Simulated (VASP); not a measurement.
# Ge in VASP: single point with PBE+D3(BJ)

Aim: the single point of Ge with PBE+D3(BJ).

Program: VASP 6.6.1. These are calculated values, not measurements. Logs are shortened: lines on timing, memory, paths and dates and some standing lists are left out, and cuts for length are marked.

## Step 1: The cell of the first run

The cell holds a sheet with vacuum, 2 atoms: a = 4.021 Å, b = 4.021 Å, c = 25.160 Å, α = 90.00°, β = 90.00°, γ = 120.00°.

## Step 2: Single point, PBE+D3(BJ)

The input, INCAR:

```
SYSTEM = Ge
  PREC = Accurate
  ENCUT = 410
  EDIFF = 1E-6
  ISMEAR = 0
  SIGMA = 0.03
  LREAL = .False.
  LASPH = .True.
  NELM = 120
  ALGO = Normal
  ISIF = 2
  LWAVE = .False.
  LCHARG = .True.
  LDIPOL = .True.
  IDIPOL = 3
  DIPOL = 0.5 0.5 0.292
  GGA = PE
  IVDW = 12
  LELF = .True.
  LVHAR = .True.
  LVACPOTAV = .True.
  NBANDS = 21
  GGA_COMPAT = .False.
  NELMDL = -8
```

The input, KPOINTS:

```
Automatic mesh
0
Gamma
  12 12 1
  0 0 0
```

The input, POSCAR:

```
Ge
1.0
    4.0211921846      0.0000000000      0.0000000000
   -2.0105960923      3.4824545854      0.0000000000
    0.0000000000      0.0000000000     25.1599999975
Ge
2
Direct
    0.3333333333      0.6666666667      0.2781234819
    0.6666666667      0.3333333333      0.3053423369
```

Potentials or basis: VASP PAW PBE potentials, release 64 (Ge_d).

Started as:

```sh
$ cat potpaw_PBE.64/Ge_d/POTCAR > POTCAR
$ mpirun -np 1 vasp_std > vasp.out
```

OUTCAR:

```text
SYSTEM = Ge
   PREC = Accurate
   ENCUT = 410
   EDIFF = 1E-6
   ISMEAR = 0
   LREAL = .False.
   LASPH = .True.
   NELM = 120
   ISIF = 2
   GGA = PE
   IVDW = 12
   NELMDL = -8
 IVDW          = 12

 ion  position               nearest neighbor table
   1  0.333  0.667  0.278-   2 2.42   2 2.42   2 2.42
   2  0.667  0.333  0.305-   1 2.42   1 2.42   1 2.42

  LATTYP: Found a hexagonal cell.
 ALAT       =     4.0211921846
 C/A-ratio  =     6.2568509145

  Lattice vectors:

 A1 = (   4.0211921846,   0.0000000000,   0.0000000000)
 A2 = (  -2.0105960923,   3.4824545854,   0.0000000000)
 A3 = (   0.0000000000,   0.0000000000,  25.1599999975)

Analysis of symmetry for initial positions (statically):
=====================================================================
 Subroutine PRICEL returns:
 Original cell was already a primitive cell.

 Routine SETGRP: Setting up the symmetry group for a
 hexagonal supercell.

 Subroutine GETGRP returns: Found 12 space group operations
 (whereof  6 operations were pure point group operations)
 out of a pool of 24 trial point group operations.

The static configuration has the point symmetry C_3v.
 The point group associated with its full space group is D_3d.

Analysis of symmetry for dynamics (positions and initial velocities):
=====================================================================
 Subroutine PRICEL returns:
 Original cell was already a primitive cell.

 Routine SETGRP: Setting up the symmetry group for a
 hexagonal supercell.

 Subroutine GETGRP returns: Found 12 space group operations
 (whereof  6 operations were pure point group operations)
 out of a pool of 24 trial point group operations.

The dynamic configuration has the point symmetry C_3v.
 The point group associated with its full space group is D_3d.

 Subroutine INISYM returns: Found 12 space group operations
 (whereof  6 operations are pure point group operations),
 and found     1 'primitive' translations

----------------------------------------------------------------------------------------

                                     Primitive cell

  volume of cell :     352.3311

  direct lattice vectors                    reciprocal lattice vectors
     4.021192185  0.000000000  0.000000000     0.248682469  0.143576890  0.000000000
    -2.010596092  3.482454585  0.000000000     0.000000000  0.287153781  0.000000000
     0.000000000  0.000000000 25.159999998     0.000000000  0.000000000  0.039745628

  length of vectors
     4.021192185  4.021192185 25.159999998     0.287153781  0.287153781  0.039745628

  position of ions in fractional coordinates (direct lattice)
     0.333333333  0.666666667  0.278123482
     0.666666667  0.333333333  0.305342337

  ion indices of the primitive-cell ions
   primitive index   ion index
                 1           1
                 2           2

----------------------------------------------------------------------------------------

 KPOINTS: Automatic mesh

Automatic generation of k-mesh.
 Grid dimensions read from file:
 generate k-points for:   12   12    1

 Generating k-lattice:

  Cartesian coordinates                     Fractional coordinates (reciprocal lattice)
     0.020723539  0.011964741  0.000000000     0.083333333  0.000000000  0.000000000
     0.000000000  0.023929482  0.000000000     0.000000000  0.083333333  0.000000000
     0.000000000  0.000000000  0.039745628     0.000000000  0.000000000  1.000000000

  Length of vectors
     0.023929482  0.023929482  0.039745628

  Shift w.r.t. Gamma in fractional coordinates (k-lattice)
     0.000000000  0.000000000  0.000000000

 Subroutine IBZKPT returns following result:
 ===========================================

 Found     19 irreducible k-points:

 Following reciprocal coordinates:
            Coordinates               Weight
  0.000000  0.000000  0.000000      1.000000
  0.083333 -0.000000  0.000000      6.000000
  0.166667  0.000000  0.000000      6.000000
  0.250000  0.000000  0.000000      6.000000
  0.333333 -0.000000  0.000000      6.000000
  0.416667 -0.000000  0.000000      6.000000
[... 11 lines left out ...]
  0.333333  0.250000  0.000000     12.000000
  0.333333  0.333333  0.000000      2.000000
   k-points           NKPTS =     19   k-points in BZ     NKDIM =     19   number of bands    NBANDS=     21
   number of dos      NEDOS =    301   number of ions     NIONS =      2
   total plane-waves  NPLWV = 131712
   dimension x,y,z NGX =    28 NGY =   28 NGZ =  168
   dimension x,y,z NGXF=    56 NGYF=   56 NGZF=  336
   ions per type =               2
   NGX,Y,Z   is equivalent  to a cutoff of  11.58, 11.58, 11.10 a.u.
   NGXF,Y,Z  is equivalent  to a cutoff of  23.15, 23.15, 22.20 a.u.
 SYSTEM =  Ge
   PREC   = accura    normal or accurate (medium, high low for compatibility)
   ISTART =      0    job   : 0-new  1-cont  2-samecut
   ICHARG =      2    charge: 1-file 2-atom 10-const
   ISPIN  =      1    spin polarized calculation?
   LNONCOLLINEAR =      F non collinear calculations
   LSORBIT =      F    spin-orbit coupling
   LASPH  =      T    aspherical Exc in radial PAW
   ENCUT  =  410.0 eV  30.13 Ry    5.49 a.u.   6.64  6.64 41.54*2*pi/ulx,y,z
   NELM   =    120;   NELMIN=  2; NELMDL= -8     # of ELM steps
   EDIFF  = 0.1E-05   stopping-criterion for ELM
   LREAL  =      F    real-space projection
   EDIFFG = 0.1E-04   stopping-criterion for IOM
   NSW    =      0    number of steps for IOM
   IBRION =     -1    ionic relax: 0-MD 1-quasi-New 2-CG
   NFREE  =      0    steps in history (QN), initial steepest desc. (CG)
   ISIF   =      2    stress and relaxation
   ISYM   =      2    0-nonsym 1-usesym 2-fastsym
   POTIM  = 0.5000    time-step for ionic-motion
   TEBEG  =    0.0;   TEEND  =   0.0 temperature during run
   PSTRESS=    0.0 pullay stress
   NELECT =      28.0000    total number of electrons
   NUPDOWN=      -1.0000    fix difference up-down
   EMIN   =  10.00;   EMAX   =-10.00  energy-range for DOS
   EFERMI =   0.00;   METHOD = LEGACY
   ISMEAR =     0;   SIGMA  =   0.03  broadening in eV -4-tet -1-fermi 0-gaus
   EFERMI_NEDOS =   21; number of points for ismear=-14 and -15
   IALGO  =     38    algorithm
   IMIX   =      4    mixing-type and parameters
     AMIX     =   0.40;   BMIX     =  1.00
     AMIX_MAG =   1.60;   BMIX_MAG =  1.00
  volume/ion in A,a.u.               =     176.17      1188.82
  Fermi-wavevector in a.u.,A,eV,Ry     =   0.703845  1.330075  6.740301  0.495398
  Thomas-Fermi vector in A             =   1.788926
   LORBIT       =      0    0 simple, 1 ext, 2 COOP (PROOUT), +10 PAW based schemes
   GGA     = PE    functional components
   LHFCALC =     F    Hartree Fock is set to
   AEXX    =    0.0000 exact exchange contribution
   IVDW    =    12    specifies the selected vdW correction
   LEPSILON=     F    determine dielectric tensor
   LRPA    =     F    only Hartree local field effects (RPA)
 non-spin polarized calculation
 Gauss-broadening in eV      SIGMA  =   0.03
  energy-cutoff  :      410.00
  volume of cell :      352.33
 maximum number of plane-waves:      6719
 NGX is ok and might be reduce to    28

 dipolmoment           0.000000      0.000000     -0.000002 electrons x Angstroem

 number of electron      27.9999970 magnetization

 dipolmoment           0.000000      0.000000      0.000000 electrons x Angstroem

 Free energy of the ion-electron system (eV)
  ---------------------------------------------------
  ext. energy  EPLUGINS =         0.00000000
  ---------------------------------------------------
  free energy    TOTEN  =        -8.07515037 eV

  energy without entropy =       -8.07468021  energy(sigma->0) =       -8.07491529

 E-fermi :  -3.2894     XC(G=0):  -1.8319

 val. band max:       -3.2893527697   @ k =   0.3333   0.3333   0.0000
 cond. band min:      -3.2893519458   @ k =   0.3333   0.3333   0.0000
 fundamental gap:      0.0000008239
 Fermi energy:        -3.2893523577

 k-point     1 :       0.0000    0.0000    0.0000
  band No.  band energies     occupation
      1     -27.7910      2.00000
      2     -27.7910      2.00000
      3     -27.7404      2.00000
      4     -27.7404      2.00000
      5     -27.7378      2.00000
      6     -27.6694      2.00000
[... 13 lines left out ...]
     20       1.1703      0.00000
     21       1.6437      0.00000

 k-point     2 :       0.0833   -0.0000    0.0000
  band No.  band energies     occupation
      1     -27.7949      2.00000
      2     -27.7938      2.00000
      3     -27.7490      2.00000
      4     -27.7363      2.00000
      5     -27.7266      2.00000
      6     -27.6651      2.00000
[... 13 lines left out ...]
     20       1.2507      0.00000
     21       1.6985      0.00000

 k-point     3 :       0.1667    0.0000    0.0000
  band No.  band energies     occupation
      1     -27.8026      2.00000
      2     -27.7997      2.00000
      3     -27.7582      2.00000
      4     -27.7271      2.00000
      5     -27.7137      2.00000
      6     -27.6527      2.00000
[... 13 lines left out ...]
     20       1.6608      0.00000
     21       1.8535      0.00000
[... 337 lines left out ...]
 k-point    18 :       0.3333    0.2500    0.0000
  band No.  band energies     occupation
      1     -27.8320      2.00000
      2     -27.7992      2.00000
      3     -27.7938      2.00000
      4     -27.7003      2.00000
      5     -27.6520      2.00000
      6     -27.6311      2.00000
[... 13 lines left out ...]
     20       3.8262      0.00000
     21       4.1624      0.00000

 k-point    19 :       0.3333    0.3333    0.0000
  band No.  band energies     occupation
      1     -27.8348      2.00000
      2     -27.7967      2.00000
      3     -27.7967      2.00000
      4     -27.6978      2.00000
      5     -27.6339      2.00000
      6     -27.6339      2.00000
[... 13 lines left out ...]
     20       3.5947      0.00000
     21       3.7941      0.00000

------------------------ aborting loop because EDIFF is reached ----------------------------------------

 Edisp (eV)   -0.30862

 E8    (eV) :    -0.1477

  FORCE on cell =-STRESS in cart. coord.  units (eV):
  Direction    XX          YY          ZZ          XY          YZ          ZX
  --------------------------------------------------------------------------------------
  -------------------------------------------------------------------------------------
  Total      -0.11870    -0.11870    -0.10911     0.00000     0.00000     0.00000
  in kB      -0.53975    -0.53975    -0.49617     0.00000     0.00000     0.00000
  external pressure =       -0.53 kB  Pullay stress =        0.00 kB

 VOLUME and BASIS-vectors are now :
 -----------------------------------------------------------------------------
  energy-cutoff  :      410.00
  volume of cell :      352.33
      direct lattice vectors                 reciprocal lattice vectors
     4.021192185  0.000000000  0.000000000     0.248682469  0.143576890  0.000000000
    -2.010596092  3.482454585  0.000000000     0.000000000  0.287153781  0.000000000
     0.000000000  0.000000000 25.159999998     0.000000000  0.000000000  0.039745628

 POSITION                                       TOTAL-FORCE (eV/Angst)
 -----------------------------------------------------------------------------------
     -0.00000      2.32164      6.99759         0.000000     -0.000000     -0.003345
      2.01060      1.16082      7.68241        -0.000000      0.000000      0.003345
 -----------------------------------------------------------------------------------
    total drift:                               -0.000000      0.000000     -0.000061

  FREE ENERGIE OF THE ION-ELECTRON SYSTEM (eV)
  ---------------------------------------------------
  free  energy   TOTEN  =        -8.3837696791 eV

  energy  without entropy=       -8.3832995212  energy(sigma->0) =       -8.38353460

 vacuum level on the upper side and lower side of the slab         1.176         1.176
```

Wall time 2.5 min (1 thread of Intel Xeon (Emerald Rapids), shared host); peak memory 0.38 GiB.

What came out:

```yaml
Free_energy: -8.3838 eV
Largest_force: 0.003 eV/Å
Band_gap_on_the_k_mesh: zero (filled and empty bands touch)
Dispersion_energy_per_atom: -0.154 eV
```

Forces on the atoms (eV/Å):
```
Ge   0.000  0.000 -0.003
Ge   0.000  0.000  0.003
```
